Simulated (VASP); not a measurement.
# CdSe (P6_3mc) in VASP: single point with PBE

Aim: the single point of CdSe with PBE.

All numbers are computed with VASP 6.6.1; they aren't measurements. Logs are shortened: lines on timing, memory, paths and dates and some standing lists are left out, and cuts for length are marked.

### Step 1. The cell of the first run

Symmetry: P6_3mc, No. 186, hexagonal system. The conventional cell has a = 4.341 Å, b = 4.341 Å, c = 7.077 Å, α = 90.00°, β = 90.00°, γ = 120.00°. Cd (site symmetry 3m) has 4 Se at 2.66 Å within 3.5 Å. Se (site symmetry 3m) has 4 Cd at 2.66 Å within 3.5 Å.

### Step 2. Single point, PBE

File INCAR:

```
SYSTEM = CdSe
ALGO = Normal
EDIFF = 1E-6
ENCUT = 500
GGA = PE
GGA_COMPAT = .FALSE.
ISIF = 2
ISMEAR = 0
LASPH = .TRUE.
LCHARG = .FALSE.
LREAL = .FALSE.
LWAVE = .FALSE.
NBANDS = 26
NELM = 120
PREC = Accurate
SIGMA = 0.01
```

File KPOINTS:

```
k-points
0
G
  3 3 2
  0 0 0
```

File POSCAR:

```
CdSe
1.0
    4.3407184411      0.0000000000      0.0000000000
   -2.1703592206      3.7591724407      0.0000000000
    0.0000000000      0.0000000000      7.0766648630
Cd Se
2 2
Direct
    0.3333333333      0.6666666667      0.0045236755
    0.6666666667      0.3333333333      0.5045236755
    0.3333333333      0.6666666667      0.3804763245
    0.6666666667      0.3333333333      0.8804763245
```

Potentials or basis: VASP PAW PBE potentials, release 64 (Cd, Se).

Launch:

```sh
cat potpaw_PBE.64/Cd/POTCAR potpaw_PBE.64/Se/POTCAR > POTCAR
mpirun -np 1 vasp_std > vasp.out
```

OUTCAR:

```text
SYSTEM = CdSe
   EDIFF = 1E-6
   ENCUT = 500
   GGA = PE
   ISIF = 2
   ISMEAR = 0
   LASPH = .TRUE.
   LREAL = .FALSE.
   NELM = 120
   PREC = Accurate

 ion  position               nearest neighbor table
   1  0.333  0.667  0.005-   4 2.66   4 2.66   4 2.66   3 2.66
   2  0.667  0.333  0.505-   3 2.66   3 2.66   3 2.66   4 2.66
   3  0.333  0.667  0.380-   2 2.66   2 2.66   2 2.66   1 2.66
   4  0.667  0.333  0.880-   1 2.66   1 2.66   1 2.66   2 2.66

  LATTYP: Found a hexagonal cell.
 ALAT       =     4.3407184411
 C/A-ratio  =     1.6302980622

  Lattice vectors:

 A1 = (   4.3407184411,   0.0000000000,   0.0000000000)
 A2 = (  -2.1703592206,   3.7591724407,   0.0000000000)
 A3 = (   0.0000000000,   0.0000000000,   7.0766648630)

Analysis of symmetry for initial positions (statically):
=====================================================================
 Subroutine PRICEL returns:
 Original cell was already a primitive cell.

 Routine SETGRP: Setting up the symmetry group for a
 hexagonal supercell.

 Subroutine GETGRP returns: Found 12 space group operations
 (whereof  6 operations were pure point group operations)
 out of a pool of 24 trial point group operations.

The static configuration has the point symmetry C_3v.
 The point group associated with its full space group is C_6v.

Analysis of symmetry for dynamics (positions and initial velocities):
=====================================================================
 Subroutine PRICEL returns:
 Original cell was already a primitive cell.

 Routine SETGRP: Setting up the symmetry group for a
 hexagonal supercell.

 Subroutine GETGRP returns: Found 12 space group operations
 (whereof  6 operations were pure point group operations)
 out of a pool of 24 trial point group operations.

The dynamic configuration has the point symmetry C_3v.
 The point group associated with its full space group is C_6v.

 Subroutine INISYM returns: Found 12 space group operations
 (whereof  6 operations are pure point group operations),
 and found     1 'primitive' translations

[... 73 lines left out ...]
   ISPIN  =      1    spin polarized calculation?
   LNONCOLLINEAR =      F non collinear calculations
   LSORBIT =      F    spin-orbit coupling
   LASPH  =      T    aspherical Exc in radial PAW
   ENCUT  =  500.0 eV  36.75 Ry    6.06 a.u.   7.91  7.91 12.90*2*pi/ulx,y,z
   NELM   =    120;   NELMIN=  2; NELMDL= -5     # of ELM steps
   EDIFF  = 0.1E-05   stopping-criterion for ELM
   LREAL  =      F    real-space projection
   EDIFFG = 0.1E-04   stopping-criterion for IOM
   NSW    =      0    number of steps for IOM
   IBRION =     -1    ionic relax: 0-MD 1-quasi-New 2-CG
   NFREE  =      0    steps in history (QN), initial steepest desc. (CG)
   ISIF   =      2    stress and relaxation
   ISYM   =      2    0-nonsym 1-usesym 2-fastsym
   POTIM  = 0.5000    time-step for ionic-motion
   TEBEG  =    0.0;   TEEND  =   0.0 temperature during run
   PSTRESS=    0.0 pullay stress
   NELECT =      36.0000    total number of electrons
   NUPDOWN=      -1.0000    fix difference up-down
   EMIN   =  10.00;   EMAX   =-10.00  energy-range for DOS
   EFERMI =   0.00;   METHOD = LEGACY
   ISMEAR =     0;   SIGMA  =   0.01  broadening in eV -4-tet -1-fermi 0-gaus
   EFERMI_NEDOS =   21; number of points for ismear=-14 and -15
   IALGO  =     38    algorithm
   IMIX   =      4    mixing-type and parameters
     AMIX     =   0.40;   BMIX     =  1.00
     AMIX_MAG =   1.60;   BMIX_MAG =  1.00
  volume/ion in A,a.u.               =      28.87       194.81
  Fermi-wavevector in a.u.,A,eV,Ry     =   1.110064  2.097718 16.765683  1.232243
  Thomas-Fermi vector in A             =   2.246612
   LORBIT       =      0    0 simple, 1 ext, 2 COOP (PROOUT), +10 PAW based schemes
   GGA     = PE    functional components
   LHFCALC =     F    Hartree Fock is set to
   AEXX    =    0.0000 exact exchange contribution
   IVDW    =     0    specifies the selected vdW correction
   LEPSILON=     F    determine dielectric tensor
   LRPA    =     F    only Hartree local field effects (RPA)
 non-spin polarized calculation
 Gauss-broadening in eV      SIGMA  =   0.01
  energy-cutoff  :      500.00
  volume of cell :      115.47
 maximum number of plane-waves:      2964
 NGX is ok and might be reduce to    32
   NGX = 15   NGY = 15   NGZ = 25

 number of electron      35.9999987 magnetization

 Free energy of the ion-electron system (eV)
  ---------------------------------------------------
  ext. energy  EPLUGINS =         0.00000000
  ---------------------------------------------------
  free energy    TOTEN  =       -10.76564399 eV

  energy without entropy =      -10.76564399  energy(sigma->0) =      -10.76564399

 E-fermi :   0.8592     XC(G=0):  -8.7407

 val. band max:        0.7906173559   @ k =   0.0000   0.0000   0.0000
 cond. band min:       1.3750865229   @ k =   0.0000   0.0000   0.0000
 fundamental gap:      0.5844691670
 Fermi energy:         0.8591680633

 k-point     1 :       0.0000    0.0000    0.0000
  band No.  band energies     occupation
      1     -11.6588      2.00000
      2     -11.3019      2.00000
      3      -7.1050      2.00000
      4      -7.0954      2.00000
      5      -7.0954      2.00000
      6      -7.0326      2.00000
[... 163 lines left out ...]
     25       9.4655      0.00000
     26       9.4656      0.00000

------------------------ aborting loop because EDIFF is reached ----------------------------------------

  FORCE on cell =-STRESS in cart. coord.  units (eV):
  Direction    XX          YY          ZZ          XY          YZ          ZX
  --------------------------------------------------------------------------------------
  -------------------------------------------------------------------------------------
  Total        1.7312647      1.7312647      1.0550917     -0.0000000      0.0000000     -0.0000000
  in kB       24.0210261     24.0210261     14.6392315     -0.0000000      0.0000000     -0.0000000
  external PRESSURE =      20.8937612 kB  Pullay stress =       0.0000000 kB

 VOLUME and BASIS-vectors are now :
 -----------------------------------------------------------------------------
  energy-cutoff  :      500.00
  volume of cell :      115.47
      direct lattice vectors                 reciprocal lattice vectors
     4.340718441  0.000000000  0.000000000     0.230376610  0.133007998  0.000000000
    -2.170359221  3.759172441  0.000000000     0.000000000  0.266015996  0.000000000
     0.000000000  0.000000000  7.076664863     0.000000000  0.000000000  0.141309504

 POSITION                                       TOTAL-FORCE (eV/Angst)
 -----------------------------------------------------------------------------------
     -0.00000      2.50611      0.03201         0.000000      0.000000      0.056442
      2.17036      1.25306      3.57034        -0.000000     -0.000000      0.056442
     -0.00000      2.50611      2.69250         0.000000      0.000000     -0.056442
      2.17036      1.25306      6.23084         0.000000     -0.000000     -0.056442
 -----------------------------------------------------------------------------------
    total drift:                               -0.000000     -0.000000     -0.000278

  FREE ENERGIE OF THE ION-ELECTRON SYSTEM (eV)
  ---------------------------------------------------
  free  energy   TOTEN  =       -10.7656439903 eV

  energy  without entropy=      -10.7656439903  energy(sigma->0) =      -10.76564399
```

stdout:

```text
POSCAR found type information on POSCAR CdSe
 POSCAR found :  2 types and       4 ions
 scaLAPACK will be used
 LDA part: xc-table for (Slater+PW92), standard interpolation
 POSCAR, INCAR and KPOINTS ok, starting setup
 FFT: planning ... GRIDC
 FFT: planning ... GRID_SOFT
 FFT: planning ... GRID
 WAVECAR not read
 entering main loop
```

It took 17 s on 1 thread of Intel Xeon (Emerald Rapids), shared host; peak memory 0.22 GiB.

Results:

```
Free energy            : -10.7656 eV
Pressure               : 2.1 GPa
Largest force          : 0.056 eV/Å
Band gap on the k mesh : 0.58 eV
```

Forces on the atoms (eV/Å):
```
Cd   0.000  0.000  0.056
Cd   0.000  0.000  0.056
Se   0.000  0.000 -0.056
Se   0.000  0.000 -0.056
```

Levels at points of the mesh, in eV from the valence-band top:
```csv
k point,band 15,band 16,band 17,band 18,band 19,band 20,band 21,band 22
"(0.00, 0.00, 0.00)",-0.73,-0.05,0.00,0.00,0.58,2.14,5.82,5.82
"(0.00, 0.00, 0.50)",-0.38,-0.38,-0.38,-0.38,2.30,2.30,5.79,5.79
```

Caveat: the k points lie up to 0.56 Å⁻¹ apart; semilocal functionals underestimate gaps, and a narrow one can read as zero.
